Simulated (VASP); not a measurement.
# BaO (Fm-3m) in VASP: settings compared, part 2 of 2

VASP 6.6.1.

## Step 4: Single point, PBE

This run uses another cell than the first one, of 22.04 Å³/atom.

The input, INCAR:

```
PREC     = Accurate       # precision mode
ENCUT    = 600            # plane-wave cutoff, eV
EDIFF    = 1E-6           # SCF threshold, eV
ISMEAR   = -1             # smearing method
SIGMA    = 0.05           # smearing width, eV
LREAL    = F              # projectors in reciprocal space
LASPH    = T              # aspherical terms in the spheres
NELM     = 120            # most SCF steps
ALGO     = Normal         # electronic algorithm
ISIF     = 2              # what is computed and relaxed
LWAVE    = F              # write WAVECAR
LCHARG   = F              # write CHGCAR
GGA      = PE             # functional
NBANDS   = 15             # bands
GGA_COMPAT= F
```

The input, KPOINTS:

```
regular mesh
0
Gamma
  8 8 8
```

The input, POSCAR:

```
BaO
1.0
    0.0000000000      2.8039352617      2.8039352617
    2.8039352617      0.0000000000      2.8039352617
    2.8039352617      2.8039352617      0.0000000000
Ba O
1 1
Direct
    0.0000000000      0.0000000000      0.0000000000
    0.5000000000      0.5000000000      0.5000000000
```

Potentials or basis: VASP PAW PBE potentials, release 64 (Ba_sv, O).

Launch:

```bash
cat potpaw_PBE.64/Ba_sv/POTCAR potpaw_PBE.64/O/POTCAR > POTCAR
mpirun -np 1 vasp_std > vasp.out
```

OUTCAR:

```text
PREC = Accurate
   ENCUT = 600
   EDIFF = 1E-6
   ISMEAR = -1
   LREAL = F
   LASPH = T
   NELM = 120
   ISIF = 2
   GGA = PE

 ion  position               nearest neighbor table
   1  0.000  0.000  0.000-   2 2.80   2 2.80   2 2.80   2 2.80   2 2.80   2 2.80
   2  0.500  0.500  0.500-   1 2.80   1 2.80   1 2.80   1 2.80   1 2.80   1 2.80

  LATTYP: Found a face centered cubic cell.
 ALAT       =     5.6078705234

  Lattice vectors:

 A1 = (   0.0000000000,   2.8039352617,   2.8039352617)
 A2 = (   2.8039352617,   0.0000000000,   2.8039352617)
 A3 = (   2.8039352617,   2.8039352617,   0.0000000000)

Analysis of symmetry for initial positions (statically):
=====================================================================
 Subroutine PRICEL returns:
 Original cell was already a primitive cell.

 Routine SETGRP: Setting up the symmetry group for a
 face centered cubic supercell.

 Subroutine GETGRP returns: Found 48 space group operations
 (whereof 48 operations were pure point group operations)
 out of a pool of 48 trial point group operations.

The static configuration has the point symmetry O_h .

[... 174 lines left out ...]
      7       1.3743      2.00000
      8       1.3743      2.00000
      9       5.0147      0.00000
     10       6.3240      0.00000
     11       6.3240      0.00000
     12       6.3240      0.00000
     13       8.4979      0.00000
     14       8.4979      0.00000
[... 401 lines left out ...]
      2     -13.7712      2.00000
      3      -9.4334      2.00000
      4      -9.4286      2.00000
      5      -8.9799      2.00000
      6       0.2274      2.00000
      7       0.7862      2.00000
      8       0.8574      2.00000
      9       6.4501      0.00000
     10       7.0421      0.00000
     11       9.2615      0.00000
     12       9.3493      0.00000
     13      11.4426      0.00000
     14      13.1145      0.00000
     15      13.4460      0.00000

 [... further k-points ...]

------------------------ aborting loop because EDIFF is reached ----------------------------------------

  FORCE on cell =-STRESS in cart. coord.  units (eV):
  Direction    XX          YY          ZZ          XY          YZ          ZX
  --------------------------------------------------------------------------------------
  -------------------------------------------------------------------------------------
  Total        0.0518621      0.0518621      0.0518621      0.0000000      0.0000000     -0.0000000
  in kB        1.8846335      1.8846335      1.8846335      0.0000000      0.0000000     -0.0000000
  external PRESSURE =       1.8846335 kB  Pullay stress =       0.0000000 kB

 VOLUME and BASIS-vectors are now :
 -----------------------------------------------------------------------------
  energy-cutoff  :      600.00
  volume of cell :       44.09
      direct lattice vectors                 reciprocal lattice vectors
     0.000000000  2.803935262  2.803935262    -0.178320807  0.178320807  0.178320807
     2.803935262  0.000000000  2.803935262     0.178320807 -0.178320807  0.178320807
     2.803935262  2.803935262  0.000000000     0.178320807  0.178320807 -0.178320807

 POSITION                                       TOTAL-FORCE (eV/Angst)
 -----------------------------------------------------------------------------------
      0.00000      0.00000      0.00000        -0.000000      0.000000      0.000000
      2.80394      2.80394      2.80394         0.000000     -0.000000     -0.000000
 -----------------------------------------------------------------------------------
    total drift:                                0.000000     -0.000000      0.000000

  FREE ENERGIE OF THE ION-ELECTRON SYSTEM (eV)
  ---------------------------------------------------
  free  energy   TOTEN  =       -11.8114267845 eV

  energy  without entropy=      -11.8114267844  energy(sigma->0) =      -11.81142678
```

OSZICAR:

```text
N       E                     dE             d eps       ncg     rms          rms(c)
DAV:   1     0.874140413155E+02    0.87414E+02   -0.86518E+03   870   0.112E+03
DAV:   2    -0.967533327553E+01   -0.97089E+02   -0.87136E+02  1231   0.212E+02
DAV:   3    -0.143675517273E+02   -0.46922E+01   -0.46503E+01  1087   0.461E+01
DAV:   4    -0.144179656896E+02   -0.50414E-01   -0.50404E-01  1048   0.489E+00
DAV:   5    -0.144188673064E+02   -0.90162E-03   -0.90161E-03  1073   0.549E-01    0.942E+00
DAV:   6    -0.120874691343E+02    0.23314E+01   -0.89329E+00   912   0.214E+01    0.623E+00
DAV:   7    -0.118359713957E+02    0.25150E+00   -0.69177E-01   983   0.643E+00    0.211E+00
DAV:   8    -0.118117332137E+02    0.24238E-01   -0.11277E-01  1052   0.338E+00    0.559E-01
DAV:   9    -0.118100683831E+02    0.16648E-02   -0.10959E-02  1017   0.989E-01    0.170E-01
DAV:  10    -0.118114405374E+02   -0.13722E-02   -0.29962E-03   940   0.439E-01    0.493E-02
DAV:  11    -0.118114193904E+02    0.21147E-04   -0.17203E-04  1073   0.106E-01    0.286E-02
DAV:  12    -0.118114277085E+02   -0.83181E-05   -0.24089E-05   940   0.440E-02    0.570E-03
DAV:  13    -0.118114267845E+02    0.92398E-06   -0.23129E-06  1063   0.137E-02
   1 F= -.11811427E+02 E0= -.11811427E+02  d E =-.752674E-10
```

Run time: 15 s. Hardware: 1 thread of Intel Xeon Platinum 8488C (Sapphire Rapids), shared host; peak memory 0.18 GiB.

Results:

```yaml
Free_energy: -11.8114 eV
Pressure: 0.2 GPa
Band_gap_on_the_k_mesh: 2.09 eV
```

Caveat: spin-orbit coupling is left out, which moves the levels of the heavy elements. A k mesh can miss the band edges.

## Step 5: The runs side by side

```csv
level,potentials or basis,cell,cutoff (eV),gap on the mesh (eV),pressure (GPa)
r2SCAN,"VASP PAW PBE potentials, release 64 (Ba_sv, O_h)","a = 3.810 Å, angles 60.0°, 2 atoms",1480,1.98,10.2
PBE,"VASP PAW PBE potentials, release 64 (Ba_sv, O)","a = 3.863 Å, angles 60.0°, 2 atoms",600,1.82,6.7
PBE,"VASP PAW PBE potentials, release 64 (Ba_sv, O)","a = 3.965 Å, angles 60.0°, 2 atoms",600,2.09,0.2
```

Alike in all rows: task single point; no spin polarisation; k mesh 8 × 8 × 8; smearing fermi-dirac 0.05 eV.

Caveats: spin-orbit coupling is left out, which moves the levels of the heavy elements; the cell stands under pressure (at least some runs); the PAW data sets were made with another functional, which shifts forces and pressure a little (at least some runs).

Absolute energies hang on the potentials; compare differences alone.
